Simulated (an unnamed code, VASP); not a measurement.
One calculation of AlInAsP3, two programs

```
CELL_PARAMETERS angstrom
3.44930 0.00000 0.00000
0.00000 3.44930 0.00000
0.00000 0.00000 10.10894
ATOMIC_POSITIONS crystal
Al 0.00000 0.00000 0.77805
In 0.50000 0.50000 0.59494
P 0.00000 0.00000 0.01762
P 0.50000 0.50000 0.04155
P 0.50000 0.50000 0.26311
As 0.00000 0.00000 0.33375
```

Alike in both runs: functional PBE; k mesh 6 × 6 × 2; occupations gaussian, width 0.1 eV; no spin polarisation.

The unnamed code relaxed the structure, and its values are those at the end. VASP's run is a single point on that final structure, the one shown.

|  | VASP | unnamed code |
| --- | --- | --- |
| version | VASP 6.6.1 | unnamed code |
| potentials or method | VASP PAW PBE potentials, release 64 (Al, In_d, P, As) | scalar-relativistic, plane waves, PAW |
| plane-wave cutoff (eV) | 500 | 420 |
| valence electrons in the cell | 36 | 46 |

The unnamed code gave:

- gap on the k mesh at the Fermi level (eV): none
- pressure (GPa): 0.1
- rms of the force components (eV/Å): 0.012

Problem. What did VASP give for the same quantities?

Solution. gap on the k mesh at the Fermi level (eV): none; pressure (GPa): 0.1; rms of the force components (eV/Å): 0.015.

A gap of «none» marks a metal or a gap that the smearing closes. VASP's potentials hold 36 valence electrons a cell and the unnamed code's 46, so a difference there can come from the potentials and not from the codes.

How long it took:

|  | unnamed code | VASP |
| --- | --- | --- |
| wall time | 170 s | not given |
| run on | 1 thread | 1 core |
| processor | Intel Xeon at 2.5 GHz (Skylake/Cascade Lake) | AMD EPYC 7R13 (Zen 3) |
| launch command | `dft run input.yaml --threads 1 --pin off --max-ram 2560MiB --backend cpu --events-out ev --progress --plain --runs-dir out` | `mpirun -np 1 vasp_std > vasp.out` |

Each run was timed once on a host shared with other jobs, which can slow it. The unnamed code's time covers its whole relaxation, of 12 steps. The unnamed code was a development build.
